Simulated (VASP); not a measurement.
# Ta2N (P3m1) in VASP: further runs

Ta2N is run at these levels: PBE; tasks: single point.

Everything below comes from runs of VASP 6.6.1. Logs are shortened: lines on timing, memory, paths and dates and some standing lists are left out, and cuts for length are marked.

**1. The cell of the first run**

Symmetry: P3m1, No. 156, trigonal system. The conventional cell has a = 3.101 Å, b = 3.101 Å, c = 4.882 Å, α = 90.00°, β = 90.00°, γ = 120.00°. Within 3.2 Å of Ta (site symmetry 3m) lie 3 N at 2.21 Å and 12 Ta at 2.99 to 3.10 Å. Ta (site symmetry 3m) has 3 N at 2.15 Å and 12 Ta at 2.99 to 3.10 Å within 3.2 Å. Within 2.9 Å of N (site symmetry 3m) lie 6 Ta at 2.15 to 2.21 Å.

**2. Single point, PBE (atoms displaced along a vibrational mode)**

The input, INCAR:

```
PREC = Accurate
ENCUT = 520
EDIFF = 1E-6
ISMEAR = 0
SIGMA = 0.15
LREAL = F
LASPH = T
NELM = 80
ALGO = Fast
ISIF = 2
LWAVE = F
LCHARG = T
GGA = PE
LELF = T
LVHAR = T
NBANDS = 20
```

The input, KPOINTS:

```
Automatic mesh
0
Gamma
  18 18 10
```

The input, POSCAR:

```
Ta2N
1.0
    3.1011400595      0.0000000000      0.0000000000
   -1.5505700297      2.6856660722      0.0000000000
    0.0000000000      0.0000000000      4.8818900388
Ta N
2 1
Direct
    0.6666666667      0.3333333333      0.7445482644
    0.3333333333      0.6666666667      0.2547381992
    0.0000000000      0.0000000000      0.0092177414
```

Potentials or basis: VASP PAW PBE potentials, release 64 (Ta_pv, N).

Started as:

```bash
cat potpaw_PBE.64/Ta_pv/POTCAR potpaw_PBE.64/N/POTCAR > POTCAR
mpirun -np 1 vasp_std > vasp.out
```

OUTCAR:

```text
PREC = Accurate
   ENCUT = 520
   EDIFF = 1E-6
   ISMEAR = 0
   LREAL = F
   LASPH = T
   NELM = 80
   ISIF = 2
   GGA = PE

 ion  position               nearest neighbor table
   1  0.667  0.333  0.745-   3 2.21   3 2.21   3 2.21   2 2.99   2 2.99   2 2.99   2 3.07   2 3.07
                             2 3.07
   2  0.333  0.667  0.255-   3 2.15   3 2.15   3 2.15   1 2.99   1 2.99   1 2.99   1 3.07   1 3.07
                             1 3.07
   3  0.000  0.000  0.009-   2 2.15   2 2.15   2 2.15   1 2.21   1 2.21   1 2.21

  LATTYP: Found a hexagonal cell.
 ALAT       =     3.1011400595
 C/A-ratio  =     1.5742242998

  Lattice vectors:

 A1 = (   3.1011400595,   0.0000000000,   0.0000000000)
 A2 = (  -1.5505700297,   2.6856660722,   0.0000000000)
 A3 = (   0.0000000000,   0.0000000000,   4.8818900388)

Analysis of symmetry for initial positions (statically):
=====================================================================
 Subroutine PRICEL returns:
 Original cell was already a primitive cell.

 Routine SETGRP: Setting up the symmetry group for a
 hexagonal supercell.

 Subroutine GETGRP returns: Found  6 space group operations
 (whereof  6 operations were pure point group operations)
 out of a pool of 24 trial point group operations.

The static configuration has the point symmetry C_3v.

Analysis of symmetry for dynamics (positions and initial velocities):
=====================================================================
 Subroutine PRICEL returns:
 Original cell was already a primitive cell.

 Routine SETGRP: Setting up the symmetry group for a
 hexagonal supercell.

 Subroutine GETGRP returns: Found  6 space group operations
 (whereof  6 operations were pure point group operations)
 out of a pool of 24 trial point group operations.

The dynamic configuration has the point symmetry C_3v.

 Subroutine INISYM returns: Found  6 space group operations
 (whereof  6 operations are pure point group operations),
 and found     1 'primitive' translations

----------------------------------------------------------------------------------------

                                     Primitive cell

  volume of cell :      40.6594

  direct lattice vectors                    reciprocal lattice vectors
     3.101140060  0.000000000  0.000000000     0.322462056  0.186173555  0.000000000
    -1.550570030  2.685666072  0.000000000     0.000000000  0.372347110  0.000000000
     0.000000000  0.000000000  4.881890039     0.000000000  0.000000000  0.204838698

  length of vectors
     3.101140060  3.101140059  4.881890039     0.372347110  0.372347110  0.204838698

  position of ions in fractional coordinates (direct lattice)
     0.666666667  0.333333333  0.744548264
     0.333333333  0.666666667  0.254738199
     0.000000000  0.000000000  0.009217741

  ion indices of the primitive-cell ions
   primitive index   ion index
                 1           1
                 2           2
                 3           3

----------------------------------------------------------------------------------------

 KPOINTS: Automatic mesh

Automatic generation of k-mesh.
 Grid dimensions read from file:
 generate k-points for:   18   18   10

 Generating k-lattice:

  Cartesian coordinates                     Fractional coordinates (reciprocal lattice)
     0.017914559  0.010342975  0.000000000     0.055555556 -0.000000000  0.000000000
     0.000000000  0.020685951  0.000000000     0.000000000  0.055555556  0.000000000
     0.000000000  0.000000000  0.020483870     0.000000000  0.000000000  0.100000000

  Length of vectors
     0.020685951  0.020685951  0.020483870

  Shift w.r.t. Gamma in fractional coordinates (k-lattice)
     0.000000000  0.000000000  0.000000000

 Subroutine IBZKPT returns following result:
 ===========================================

 Found    330 irreducible k-points:

 Following reciprocal coordinates:
            Coordinates               Weight
  0.000000  0.000000  0.000000      1.000000
  0.055556 -0.000000  0.000000      6.000000
  0.111111 -0.000000  0.000000      6.000000
  0.166667 -0.000000  0.000000      6.000000
  0.222222 -0.000000  0.000000      6.000000
  0.277778  0.000000  0.000000      6.000000
[... 16 lines left out ...]
  0.333333  0.111111  0.000000     12.000000
  0.388889  0.111111  0.000000     12.000000
 [... further k-points ...]
   k-points           NKPTS =    330   k-points in BZ     NKDIM =    330   number of bands    NBANDS=     20
   number of dos      NEDOS =    301   number of ions     NIONS =      3
   total plane-waves  NPLWV =  20736
   dimension x,y,z NGX =    24 NGY =   24 NGZ =   36
   dimension x,y,z NGXF=    48 NGYF=   48 NGZF=   72
   ions per type =               2   1
   NGX,Y,Z   is equivalent  to a cutoff of  12.87, 12.87, 12.26 a.u.
   NGXF,Y,Z  is equivalent  to a cutoff of  25.73, 25.73, 24.52 a.u.
 SYSTEM =  unknown system
   PREC   = accura    normal or accurate (medium, high low for compatibility)
   ISTART =      0    job   : 0-new  1-cont  2-samecut
   ICHARG =      2    charge: 1-file 2-atom 10-const
   ISPIN  =      1    spin polarized calculation?
   LNONCOLLINEAR =      F non collinear calculations
   LSORBIT =      F    spin-orbit coupling
   LASPH  =      T    aspherical Exc in radial PAW
   ENCUT  =  520.0 eV  38.22 Ry    6.18 a.u.   5.77  5.77  9.08*2*pi/ulx,y,z
   NELM   =     80;   NELMIN=  2; NELMDL= -5     # of ELM steps
   EDIFF  = 0.1E-05   stopping-criterion for ELM
   LREAL  =      F    real-space projection
   EDIFFG = 0.1E-04   stopping-criterion for IOM
   NSW    =      0    number of steps for IOM
   IBRION =     -1    ionic relax: 0-MD 1-quasi-New 2-CG
   NFREE  =      0    steps in history (QN), initial steepest desc. (CG)
   ISIF   =      2    stress and relaxation
   ISYM   =      2    0-nonsym 1-usesym 2-fastsym
   POTIM  = 0.5000    time-step for ionic-motion
   TEBEG  =    0.0;   TEEND  =   0.0 temperature during run
   PSTRESS=    0.0 pullay stress
   NELECT =      27.0000    total number of electrons
   NUPDOWN=      -1.0000    fix difference up-down
   EMIN   =  10.00;   EMAX   =-10.00  energy-range for DOS
   EFERMI =   0.00;   METHOD = LEGACY
   ISMEAR =     0;   SIGMA  =   0.15  broadening in eV -4-tet -1-fermi 0-gaus
   EFERMI_NEDOS =   21; number of points for ismear=-14 and -15
   IALGO  =     68    algorithm
   IMIX   =      4    mixing-type and parameters
     AMIX     =   0.40;   BMIX     =  1.00
     AMIX_MAG =   1.60;   BMIX_MAG =  1.00
  volume/ion in A,a.u.               =      13.55        91.46
  Fermi-wavevector in a.u.,A,eV,Ry     =   1.428266  2.699031 27.755102  2.039942
  Thomas-Fermi vector in A             =   2.548346
   LORBIT       =      0    0 simple, 1 ext, 2 COOP (PROOUT), +10 PAW based schemes
   GGA     = PE    functional components
   LHFCALC =     F    Hartree Fock is set to
   AEXX    =    0.0000 exact exchange contribution
   IVDW    =     0    specifies the selected vdW correction
   LEPSILON=     F    determine dielectric tensor
   LRPA    =     F    only Hartree local field effects (RPA)
 non-spin polarized calculation
 RMM-DIIS sequential band-by-band and
 Gauss-broadening in eV      SIGMA  =   0.15
  energy-cutoff  :      520.00
  volume of cell :       40.66
 maximum number of plane-waves:      1112
   NGX = 11   NGY = 11   NGZ = 19

 number of electron      26.9999996 magnetization

 Free energy of the ion-electron system (eV)
  ---------------------------------------------------
  ext. energy  EPLUGINS =         0.00000000
  ---------------------------------------------------
  free energy    TOTEN  =       -34.37441787 eV

  energy without entropy =      -34.36032377  energy(sigma->0) =      -34.36737082

 E-fermi :   7.5079     XC(G=0): -12.8734

 val. band max:        7.5013008110   @ k =   0.2778   0.0556   0.5000
 cond. band min:       7.5150488449   @ k =   0.1667   0.1667   0.1000
 fundamental gap:      0.0137480339
 Fermi energy:         7.5079422674

 k-point     1 :       0.0000    0.0000    0.0000
  band No.  band energies     occupation
      1     -28.1726      2.00000
      2     -27.4426      2.00000
      3     -27.4426      2.00000
      4     -27.3187      2.00000
      5     -27.3187      2.00000
      6     -27.2132      2.00000
[... 12 lines left out ...]
     19       8.6769      0.00000
     20      12.4563      0.00000

 k-point     2 :       0.0556   -0.0000    0.0000
  band No.  band energies     occupation
      1     -28.1633      2.00000
      2     -27.4617      2.00000
      3     -27.4495      2.00000
      4     -27.3380      2.00000
      5     -27.3203      2.00000
      6     -27.2165      2.00000
[... 12 lines left out ...]
     19       8.9316      0.00000
     20      12.4750      0.00000

 k-point     3 :       0.1111   -0.0000    0.0000
  band No.  band energies     occupation
      1     -28.1359      2.00000
      2     -27.5167      2.00000
      3     -27.4687      2.00000
      4     -27.3925      2.00000
      5     -27.3253      2.00000
      6     -27.2268      2.00000
[... 12 lines left out ...]
     19       9.5875      0.00000
     20      12.4157      0.00000

 k-point     4 :       0.1667   -0.0000    0.0000
  band No.  band energies     occupation
      1     -28.0923      2.00000
      2     -27.6013      2.00000
      3     -27.4968      2.00000
      4     -27.4731      2.00000
      5     -27.3341      2.00000
      6     -27.2447      2.00000
[... 429 lines left out ...]
 k-point    23 :       0.3333    0.1111    0.0000
  band No.  band energies     occupation
      1     -27.9983      2.00000
      2     -27.8252      2.00000
      3     -27.7986      2.00000
      4     -27.6399      2.00000
      5     -27.4326      2.00000
      6     -27.3996      2.00000
[... 12 lines left out ...]
     19      12.1071      0.00000
     20      12.5348      0.00000

 k-point    24 :       0.3889    0.1111    0.0000
  band No.  band energies     occupation
      1     -28.0477      2.00000
      2     -27.8530      2.00000
      3     -27.7461      2.00000
      4     -27.6665      2.00000
      5     -27.4430      2.00000
      6     -27.4382      2.00000
[... 12 lines left out ...]
     19      12.1546      0.00000
     20      12.3402      0.00000

 [... further k-points ...]

------------------------ aborting loop because EDIFF is reached ----------------------------------------

  FORCE on cell =-STRESS in cart. coord.  units (eV):
  Direction    XX          YY          ZZ          XY          YZ          ZX
  --------------------------------------------------------------------------------------
  -------------------------------------------------------------------------------------
  Total        0.1822914      0.1822914      0.1194848      0.0000000      0.0000000     -0.0000000
  in kB        7.1831581      7.1831581      4.7082758      0.0000000      0.0000000     -0.0000000
  external PRESSURE =       6.3581973 kB  Pullay stress =       0.0000000 kB

 VOLUME and BASIS-vectors are now :
 -----------------------------------------------------------------------------
  energy-cutoff  :      520.00
  volume of cell :       40.66
      direct lattice vectors                 reciprocal lattice vectors
     3.101140060  0.000000000  0.000000000     0.322462056  0.186173555  0.000000000
    -1.550570030  2.685666072  0.000000000     0.000000000  0.372347110  0.000000000
     0.000000000  0.000000000  4.881890039     0.000000000  0.000000000  0.204838698

 POSITION                                       TOTAL-FORCE (eV/Angst)
 -----------------------------------------------------------------------------------
      1.55057      0.89522      3.63480         0.000000      0.000000      0.302060
     -0.00000      1.79044      1.24360        -0.000000      0.000000      0.396644
      0.00000      0.00000      0.04500         0.000000     -0.000000     -0.698704
 -----------------------------------------------------------------------------------
    total drift:                               -0.000000     -0.000000      0.000100

  FREE ENERGIE OF THE ION-ELECTRON SYSTEM (eV)
  ---------------------------------------------------
  free  energy   TOTEN  =       -34.3744178659 eV

  energy  without entropy=      -34.3603237650  energy(sigma->0) =      -34.36737082
```

Wall time 6.8 min (1 thread of Oxide Virtual Turin-like, shared host); peak memory 0.31 GiB.

Results:

```
Free energy            : -34.3744 eV
Pressure               : 0.6 GPa
Largest force          : 0.699 eV/Å
Band gap on the k mesh : zero (an odd number of electrons rules out a gap without spin polarisation)
```

Forces in eV/Å, atoms in the order of the input:
```
Ta   0.000  0.000  0.302
Ta   0.000  0.000  0.397
N    0.000  0.000 -0.699
```

Stress tensor (GPa, compression positive):
```
0.72 0.00 0.00
0.00 0.72 0.00
0.00 0.00 0.47
```

Levels at points of the mesh, in eV from the Fermi level:
| k point | band 11 | band 12 | band 13 | band 14 | band 15 | band 16 |
| --- | --- | --- | --- | --- | --- | --- |
| (0.00, 0.00, 0.00) | -4.98 | -0.76 | -0.22 | -0.22 | 0.33 | 0.33 |
| (0.50, 0.00, 0.00) | -4.55 | -2.61 | -1.36 | 1.70 | 1.93 | 3.74 |
| (0.00, 0.00, 0.50) | -2.98 | -2.61 | -1.08 | -1.08 | 1.76 | 1.99 |
| (0.50, 0.00, 0.50) | -3.30 | -2.16 | -2.10 | -0.30 | 0.74 | 3.35 |

Caveat: the cell differs from its parent crystal (atoms displaced along a vibrational mode); spin-orbit coupling is left out, which moves the levels of the heavy elements.

(Continued in part 2 of 2.)
